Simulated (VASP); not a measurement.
Crystal: Ta.

```xyz
1
Lattice="-1.6549 1.6549 1.6549 1.6549 -1.6549 1.6549 1.6549 1.6549 -1.6549" Properties=species:S:1:pos:R:3 pbc="T T T"
Ta    0.0000    0.0000    0.0000
```

```yaml
Program: VASP 6.6.1
Task: relaxation of cell and atoms
Functional: PBE
Potentials_or_basis: VASP PAW PBE potentials, release 64 (Ta_pv)
Cutoff: 500 eV
k_mesh: 16 × 16 × 16
Occupations: fermi-dirac, width 0.5 eV
Spin: no spin polarisation
```

At the start: pressure 5.8 GPa; volume 18.13 Å³/atom.

Question: Where does the relaxation end?

Answer: Over 4 steps the energy falls by 9.6 meV/atom and the volume is 18.68 Å³/atom (+3.0 %); space group Im-3m (No. 229, to 0.1 Å) before and after.

The path:
| step | energy change (eV) | largest force (eV/Å) | pressure (GPa) | volume (Å³) |
| --- | --- | --- | --- | --- |
| 1 | 0.0000 | 0.0000 | 5.77 | 18.13 |
| 2 | 0.0315 | 0.0000 | -10.23 | 19.90 |
| 3 | -0.0096 | 0.0000 | -0.11 | 18.69 |
| 4 | -0.0096 | 0.0000 | 0.00 | 18.68 |

Final structure:
```
CELL_PARAMETERS angstrom
-1.67142 1.67142 1.67142
1.67142 -1.67142 1.67142
1.67142 1.67142 -1.67142
ATOMIC_POSITIONS crystal
Ta 0.00000 0.00000 0.00000
```

Caveat: so wide a smearing shifts energies and pressures.

Timing: the PBE cell relaxation behind this took 29 s (wall time) on one MPI rank of Intel Xeon 8481C. The command was `mpirun -np 1 vasp_std > vasp.out`. The host was shared with other jobs.
